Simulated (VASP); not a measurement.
# In2O3 (Ia-3) in VASP: single point with PBE

Aim: the single point of In2O3 with PBE.

Everything below comes from runs of VASP 6.6.1. Logs are shortened: lines on timing, memory, paths and dates and some standing lists are left out, and cuts for length are marked.

### 1 The cell of the first run

The structure is cubic, space group Ia-3 (No. 206). The conventional cell has a = 10.117 Å, b = 10.117 Å, c = 10.117 Å, α = 90.00°, β = 90.00°, γ = 90.00°. In (site symmetry -3) has 6 O at 2.16 Å within 2.9 Å. In (site symmetry 2) has 6 O at 2.13 to 2.25 Å within 2.8 Å. O (site symmetry 1) has 4 In at 2.13 to 2.25 Å and 5 O at 2.80 to 2.91 Å within 3.0 Å.

### 2 Single point, PBE

The input, INCAR:

```
PREC = Accurate
ENCUT = 520
EDIFF = 1E-6
ISMEAR = 0
SIGMA = 0.03
LREAL = Auto
LASPH = True
NELM = 60
ALGO = Normal
ISIF = 2
LWAVE = False
LCHARG = False
GGA = PE
NBANDS = 202
LUSENCCL = False
```

The input, KPOINTS:

```
Automatic mesh
0
Gamma
  4 4 4
```

The input, POSCAR:

```
In2O3
1.0
   -5.0585000000      5.0585000000      5.0585000000
    5.0585000000     -5.0585000000      5.0585000000
    5.0585000000      5.0585000000     -5.0585000000
In O
16 24
Direct
    0.5000000000      0.5000000000      0.5000000000
    0.5000000000      0.0000000000      0.0000000000
    0.0000000000      0.5000000000      0.0000000000
    0.0000000000      0.0000000000      0.5000000000
    0.2500000000      0.7163000000      0.4663000000
    0.7500000000      0.7837000000      0.0337000000
    0.4663000000      0.2500000000      0.7163000000
    0.0337000000      0.7500000000      0.7837000000
    0.7163000000      0.4663000000      0.2500000000
    0.7837000000      0.0337000000      0.7500000000
    0.7500000000      0.2837000000      0.5337000000
    0.2500000000      0.2163000000      0.9663000000
    0.5337000000      0.7500000000      0.2837000000
    0.9663000000      0.2500000000      0.2163000000
    0.2837000000      0.5337000000      0.7500000000
    0.2163000000      0.9663000000      0.2500000000
    0.5354000000      0.7708000000      0.5470000000
    0.7238000000      0.9884000000      0.9530000000
    0.9646000000      0.5116000000      0.2354000000
    0.7762000000      0.7292000000      0.2646000000
    0.5470000000      0.5354000000      0.7708000000
    0.9530000000      0.7238000000      0.9884000000
    0.2354000000      0.9646000000      0.5116000000
    0.2646000000      0.7762000000      0.7292000000
    0.7708000000      0.5470000000      0.5354000000
    0.9884000000      0.9530000000      0.7238000000
    0.5116000000      0.2354000000      0.9646000000
    0.7292000000      0.2646000000      0.7762000000
    0.4646000000      0.2292000000      0.4530000000
    0.2762000000      0.0116000000      0.0470000000
    0.0354000000      0.4884000000      0.7646000000
    0.2238000000      0.2708000000      0.7354000000
    0.4530000000      0.4646000000      0.2292000000
    0.0470000000      0.2762000000      0.0116000000
    0.7646000000      0.0354000000      0.4884000000
    0.7354000000      0.2238000000      0.2708000000
    0.2292000000      0.4530000000      0.4646000000
    0.0116000000      0.0470000000      0.2762000000
    0.4884000000      0.7646000000      0.0354000000
    0.2708000000      0.7354000000      0.2238000000
```

Potentials or basis: VASP PAW PBE potentials, release 64 (In_d, O).

Launch:

```
cat potpaw_PBE.64/In_d/POTCAR potpaw_PBE.64/O/POTCAR > POTCAR
mpirun -np 1 vasp_std > vasp.out
```

OUTCAR:

```text
PREC = Accurate
   ENCUT = 520
   EDIFF = 1E-6
   ISMEAR = 0
   LREAL = Auto
   LASPH = True
   NELM = 60
   ISIF = 2
   GGA = PE

 ion  position               nearest neighbor table
   1  0.500  0.500  0.500-  17 2.16  21 2.16  25 2.16  29 2.16  33 2.16  37 2.16   5 3.34   7 3.34
                             9 3.34  11 3.34  13 3.34  15 3.34   8 3.83  10 3.83   6 3.83  12 3.83
   2  0.500  0.000  0.000-  18 2.16  30 2.16  27 2.16  39 2.16  36 2.16  24 2.16   6 3.34   8 3.34
                             9 3.34  12 3.34  14 3.34  15 3.34  13 3.83   7 3.83  10 3.83  16 3.83
   3  0.000  0.500  0.000-  22 2.16  34 2.16  31 2.16  19 2.16  28 2.16  40 2.16   5 3.34   8 3.34
                            10 3.34  11 3.34  14 3.34  16 3.34  12 3.83   9 3.83  15 3.83   6 3.83
   4  0.000  0.000  0.500-  26 2.16  38 2.16  20 2.16  32 2.16  35 2.16  23 2.16   6 3.34   7 3.34
                            10 3.34  12 3.34  13 3.34  16 3.34   5 3.83   8 3.83  14 3.83  15 3.83
   5  0.250  0.716  0.466-  23 2.13  24 2.13  19 2.19  17 2.19  37 2.25  40 2.25   1 3.34   3 3.34
                            15 3.36  14 3.36  13 3.36  16 3.36   2 3.83   4 3.83   7 3.84   8 3.84
   6  0.750  0.784  0.034-  21 2.13  22 2.13  18 2.19  20 2.19  38 2.25  39 2.25   2 3.34   4 3.34
                            16 3.36  14 3.36  15 3.36  13 3.36   3 3.83   1 3.83   7 3.84   8 3.84
   7  0.466  0.250  0.716-  27 2.13  28 2.13  23 2.19  21 2.19  29 2.25  32 2.25   1 3.34   4 3.34
                            15 3.36  16 3.36  11 3.36  12 3.36   2 3.83   3 3.83   6 3.84   9 3.84
   8  0.034  0.750  0.784-  25 2.13  26 2.13  22 2.19  24 2.19  30 2.25  31 2.25   2 3.34   3 3.34
                            15 3.36  16 3.36  11 3.36  12 3.36   4 3.83   1 3.83   9 3.84  10 3.84
   9  0.716  0.466  0.250-  19 2.13  20 2.13  27 2.19  25 2.19  33 2.25  36 2.25   1 3.34   2 3.34
                            11 3.36  13 3.36  14 3.36  12 3.36   4 3.83   3 3.83   8 3.84   7 3.84
  10  0.784  0.034  0.750-  17 2.13  18 2.13  26 2.19  28 2.19  34 2.25  35 2.25   3 3.34   4 3.34
                            12 3.36  13 3.36  14 3.36  11 3.36   2 3.83   1 3.83   8 3.84   7 3.84
  11  0.750  0.284  0.534-  35 2.13  36 2.13  31 2.19  29 2.19  25 2.25  28 2.25   1 3.34   3 3.34
                             9 3.36   8 3.36   7 3.36  10 3.36   4 3.83   2 3.83  14 3.84  15 3.84
[... 32 lines left out ...]
  39  0.488  0.765  0.035-  13 2.13   2 2.16  15 2.19   6 2.25
  40  0.271  0.735  0.224-  13 2.13   3 2.16  16 2.19   5 2.25

  LATTYP: Found a body centered cubic cell.
 ALAT       =    10.1170000000

  Lattice vectors:

 A1 = (  -5.0585000000,   5.0585000000,   5.0585000000)
 A2 = (   5.0585000000,  -5.0585000000,   5.0585000000)
 A3 = (   5.0585000000,   5.0585000000,  -5.0585000000)

Analysis of symmetry for initial positions (statically):
=====================================================================
 Subroutine PRICEL returns:
 Original cell was already a primitive cell.

 Routine SETGRP: Setting up the symmetry group for a
 body centered cubic supercell.

 Subroutine GETGRP returns: Found 24 space group operations
 (whereof  6 operations were pure point group operations)
 out of a pool of 48 trial point group operations.

The static configuration has the point symmetry S_6 .
 The point group associated with its full space group is T_h .

Analysis of symmetry for dynamics (positions and initial velocities):
=====================================================================
 Subroutine PRICEL returns:
 Original cell was already a primitive cell.

 Routine SETGRP: Setting up the symmetry group for a
 body centered cubic supercell.

 Subroutine GETGRP returns: Found 24 space group operations
 (whereof  6 operations were pure point group operations)
 out of a pool of 48 trial point group operations.

The dynamic configuration has the point symmetry S_6 .
 The point group associated with its full space group is T_h .

 Subroutine INISYM returns: Found 24 space group operations
 (whereof  6 operations are pure point group operations),
 and found     1 'primitive' translations

----------------------------------------------------------------------------------------

                                     Primitive cell

  volume of cell :     517.7561

  direct lattice vectors                    reciprocal lattice vectors
    -5.058500000  5.058500000  5.058500000     0.000000000  0.098843531  0.098843531
     5.058500000 -5.058500000  5.058500000     0.098843531  0.000000000  0.098843531
     5.058500000  5.058500000 -5.058500000     0.098843531  0.098843531  0.000000000

  length of vectors
     8.761579010  8.761579010  8.761579010     0.139785862  0.139785862  0.139785862

  position of ions in fractional coordinates (direct lattice)
     0.500000000  0.500000000  0.500000000
     0.500000000  0.000000000  0.000000000
     0.000000000  0.500000000  0.000000000
     0.000000000  0.000000000  0.500000000
     0.250000000  0.716300000  0.466300000
     0.750000000  0.783700000  0.033700000
[... 32 lines left out ...]
     0.488400000  0.764600000  0.035400000
     0.270800000  0.735400000  0.223800000

  ion indices of the primitive-cell ions
   primitive index   ion index
                 1           1
                 2           2
                 3           3
                 4           4
                 5           5
                 6           6
[... 32 lines left out ...]
                39          39
                40          40

----------------------------------------------------------------------------------------

 KPOINTS: Automatic mesh

Automatic generation of k-mesh.
 Grid dimensions read from file:
 generate k-points for:    4    4    4

 Generating k-lattice:

  Cartesian coordinates                     Fractional coordinates (reciprocal lattice)
     0.000000000  0.024710883  0.024710883     0.250000000  0.000000000  0.000000000
     0.024710883  0.000000000  0.024710883     0.000000000  0.250000000  0.000000000
     0.024710883  0.024710883  0.000000000     0.000000000  0.000000000  0.250000000

  Length of vectors
     0.034946465  0.034946465  0.034946465

  Shift w.r.t. Gamma in fractional coordinates (k-lattice)
     0.000000000  0.000000000  0.000000000

 Subroutine IBZKPT returns following result:
 ===========================================

 Found      8 irreducible k-points:

 Following reciprocal coordinates:
            Coordinates               Weight
  0.000000  0.000000  0.000000      1.000000
  0.250000  0.000000  0.000000     12.000000
  0.500000  0.000000  0.000000      6.000000
  0.250000  0.250000  0.000000     24.000000
  0.250000  0.250000  0.250000      2.000000
 -0.250000  0.250000  0.250000      6.000000
  0.500000  0.500000  0.250000     12.000000
  0.500000  0.500000  0.500000      1.000000
   k-points           NKPTS =      8   k-points in BZ     NKDIM =      8   number of bands    NBANDS=    202
   number of dos      NEDOS =    301   number of ions     NIONS =     40
   total plane-waves  NPLWV = 343000
   dimension x,y,z NGX =    70 NGY =   70 NGZ =   70
   dimension x,y,z NGXF=   140 NGYF=  140 NGZF=  140
   ions per type =              16  24
   NGX,Y,Z   is equivalent  to a cutoff of  13.28, 13.28, 13.28 a.u.
   NGXF,Y,Z  is equivalent  to a cutoff of  26.56, 26.56, 26.56 a.u.
 SYSTEM =  unknown system
   PREC   = accura    normal or accurate (medium, high low for compatibility)
   ISTART =      0    job   : 0-new  1-cont  2-samecut
   ICHARG =      2    charge: 1-file 2-atom 10-const
   ISPIN  =      1    spin polarized calculation?
   LNONCOLLINEAR =      F non collinear calculations
   LSORBIT =      F    spin-orbit coupling
   LASPH  =      T    aspherical Exc in radial PAW
   ENCUT  =  520.0 eV  38.22 Ry    6.18 a.u.  16.29 16.29 16.29*2*pi/ulx,y,z
   NELM   =     60;   NELMIN=  2; NELMDL= -5     # of ELM steps
   EDIFF  = 0.1E-05   stopping-criterion for ELM
   LREAL  =      T    real-space projection
   EDIFFG = 0.1E-04   stopping-criterion for IOM
   NSW    =      0    number of steps for IOM
   IBRION =     -1    ionic relax: 0-MD 1-quasi-New 2-CG
   NFREE  =      0    steps in history (QN), initial steepest desc. (CG)
   ISIF   =      2    stress and relaxation
   ISYM   =      2    0-nonsym 1-usesym 2-fastsym
   POTIM  = 0.5000    time-step for ionic-motion
   TEBEG  =    0.0;   TEEND  =   0.0 temperature during run
   PSTRESS=    0.0 pullay stress
   NELECT =     352.0000    total number of electrons
   NUPDOWN=      -1.0000    fix difference up-down
   EMIN   =  10.00;   EMAX   =-10.00  energy-range for DOS
   EFERMI =   0.00;   METHOD = LEGACY
   ISMEAR =     0;   SIGMA  =   0.03  broadening in eV -4-tet -1-fermi 0-gaus
   EFERMI_NEDOS =   21; number of points for ismear=-14 and -15
   IALGO  =     38    algorithm
   IMIX   =      4    mixing-type and parameters
     AMIX     =   0.40;   BMIX     =  1.00
     AMIX_MAG =   1.60;   BMIX_MAG =  1.00
  volume/ion in A,a.u.               =      12.94        87.35
  Fermi-wavevector in a.u.,A,eV,Ry     =   1.439508  2.720275 28.193750  2.072182
  Thomas-Fermi vector in A             =   2.558355
   LORBIT       =      0    0 simple, 1 ext, 2 COOP (PROOUT), +10 PAW based schemes
   GGA     = PE    functional components
   LHFCALC =     F    Hartree Fock is set to
   AEXX    =    0.0000 exact exchange contribution
   IVDW    =     0    specifies the selected vdW correction
   LEPSILON=     F    determine dielectric tensor
   LRPA    =     F    only Hartree local field effects (RPA)
 non-spin polarized calculation
 Gauss-broadening in eV      SIGMA  =   0.03
  energy-cutoff  :      520.00
  volume of cell :      517.76
 maximum number of plane-waves:     13990
 NGX is ok and might be reduce to    70

 number of electron     352.0000043 magnetization

 Free energy of the ion-electron system (eV)
  ---------------------------------------------------
  ext. energy  EPLUGINS =         0.00000000
  ---------------------------------------------------
  free energy    TOTEN  =      -222.27027553 eV

  energy without entropy =     -222.27027553  energy(sigma->0) =     -222.27027553

 E-fermi :   5.7298     XC(G=0): -11.0303

 val. band max:        5.5331521941   @ k =   0.0000   0.0000   0.0000
 cond. band min:       6.7271160863   @ k =   0.0000   0.0000   0.0000
 fundamental gap:      1.1939638922
 Fermi energy:         5.7297872234

 k-point     1 :       0.0000    0.0000    0.0000
  band No.  band energies     occupation
      1     -12.2682      2.00000
      2     -11.6447      2.00000
      3     -11.6447      2.00000
      4     -11.5942      2.00000
      5     -11.5942      2.00000
      6     -11.5942      2.00000
[... 1517 lines left out ...]
    187      11.9998      0.00000
    188      12.2099      0.00000
 [bands above 188 left out]

------------------------ aborting loop because EDIFF is reached ----------------------------------------

  FORCE on cell =-STRESS in cart. coord.  units (eV):
  Direction    XX          YY          ZZ          XY          YZ          ZX
  --------------------------------------------------------------------------------------
  -------------------------------------------------------------------------------------
  Total       27.3678603     27.3678603     27.3678603      0.0000000      0.0000000      0.0000000
  in kB       84.6888378     84.6888378     84.6888378      0.0000000      0.0000000      0.0000000
  external PRESSURE =      84.6888378 kB  Pullay stress =       0.0000000 kB

 VOLUME and BASIS-vectors are now :
 -----------------------------------------------------------------------------
  energy-cutoff  :      520.00
  volume of cell :      517.76
      direct lattice vectors                 reciprocal lattice vectors
    -5.058500000  5.058500000  5.058500000     0.000000000  0.098843531  0.098843531
     5.058500000 -5.058500000  5.058500000     0.098843531  0.000000000  0.098843531
     5.058500000  5.058500000 -5.058500000     0.098843531  0.098843531  0.000000000

 POSITION                                       TOTAL-FORCE (eV/Angst)
 -----------------------------------------------------------------------------------
      2.52925      2.52925      2.52925        -0.000000     -0.000000     -0.000000
     -2.52925      2.52925      2.52925        -0.000000     -0.000000     -0.000000
      2.52925     -2.52925      2.52925        -0.000000     -0.000000     -0.000000
      2.52925      2.52925     -2.52925        -0.000000     -0.000000     -0.000000
      4.71756      0.00000      2.52925         0.024646     -0.000000     -0.000000
      0.34094      0.00000      7.58775        -0.024646     -0.000000     -0.000000
[... 32 lines left out ...]
      1.57623     -1.21809      6.15923        -0.173303      0.260619     -0.111818
      3.48227     -1.21809      3.95777         0.173303      0.260619      0.111818
 -----------------------------------------------------------------------------------
    total drift:                                0.000000      0.000000      0.000000

  FREE ENERGIE OF THE ION-ELECTRON SYSTEM (eV)
  ---------------------------------------------------
  free  energy   TOTEN  =      -222.2702755334 eV

  energy  without entropy=     -222.2702755334  energy(sigma->0) =     -222.27027553
```

Run time: 4.8 min. Hardware: 1 × NVIDIA H100 80GB with 1 thread of Intel Xeon Platinum 8481C at 2.70GHz (Sapphire Rapids), shared host; peak memory 1.8 GiB.

Results:

```
Free energy            : -222.2703 eV
Pressure               : 8.5 GPa
Largest force          : 0.332 eV/Å
Band gap on the k mesh : 1.19 eV
```

Forces in eV/Å, atoms in the order of the input:
```
In   0.000  0.000  0.000
In   0.000  0.000  0.000
In   0.000  0.000  0.000
In   0.000  0.000  0.000
In   0.025  0.000  0.000
In  -0.025  0.000  0.000
In   0.000  0.025  0.000
In   0.000 -0.025  0.000
In   0.000  0.000  0.025
In   0.000  0.000 -0.025
In  -0.025  0.000  0.000
In   0.025  0.000  0.000
In   0.000 -0.025  0.000
In   0.000  0.025  0.000
In   0.000  0.000 -0.025
In   0.000  0.000  0.025
O    0.112 -0.173  0.261
O   -0.112  0.173  0.261
O    0.112  0.173 -0.261
O   -0.112 -0.173 -0.261
O    0.261  0.112 -0.173
O    0.261 -0.112  0.173
O   -0.261  0.112  0.173
O   -0.261 -0.112 -0.173
O   -0.173  0.261  0.112
O    0.173  0.261 -0.112
O    0.173 -0.261  0.112
O   -0.173 -0.261 -0.112
O   -0.112  0.173 -0.261
O    0.112 -0.173 -0.261
O   -0.112 -0.173  0.261
O    0.112  0.173  0.261
O   -0.261 -0.112  0.173
O   -0.261  0.112 -0.173
O    0.261 -0.112 -0.173
O    0.261  0.112  0.173
O    0.173 -0.261 -0.112
O   -0.173 -0.261  0.112
O   -0.173  0.261 -0.112
O    0.173  0.261  0.112
```

Caveat: the cell stands under pressure; spin-orbit coupling is left out, which moves the levels of the heavy elements.
